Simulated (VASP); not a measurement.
A run of VASP 6.6.1:

The input INCAR:

```
SYSTEM = Sc4As3
PREC = Accurate
ENCUT = 500
EDIFF = 1E-6
ISMEAR = 0
SIGMA = 0.2
LREAL = .False.
LASPH = .True.
NELM = 120
ALGO = Normal
ISIF = 2
LWAVE = .False.
LCHARG = .True.
GGA = PE
LELF = .True.
LVHAR = .True.
NBANDS = 38
GGA_COMPAT = .False.
```

The input KPOINTS:

```
regular mesh
0
Gamma
  4 4 4
  0 0 0
```

File POSCAR:

```
Sc4As3
1.0
    0.0000000000      4.7993689661      4.7993689661
    4.7993689661      0.0000000000      4.7993689661
    4.7993689661      4.7993689661      0.0000000000
Sc As
4 3
Direct
    0.6422824889      0.6422824889      0.6422824889
    0.6422824889      0.6422824889      0.0731525333
    0.6422824889      0.0731525333      0.6422824889
    0.0731525333      0.6422824889      0.6422824889
    0.2500000000      0.2500000000      0.2500000000
    0.0000000000      0.0000000000      0.0000000000
    0.5000000000      0.5000000000      0.5000000000
```

Potentials or basis: VASP PAW PBE potentials, release 64 (Sc_sv, As).

Launch:

```console
$ cat potpaw_PBE.64/Sc_sv/POTCAR potpaw_PBE.64/As/POTCAR > POTCAR
$ mpirun -np 1 vasp_std > vasp.out
```

Hardware: 1 thread of Intel Xeon 8481C (shared host).

Task: How long does it take, and how much memory?

Result: Run time: 2.3 min on 1 thread of Intel Xeon 8481C, with other jobs on the host, peak memory 0.35 GiB. Counts: scf iterations 16, k points 8.
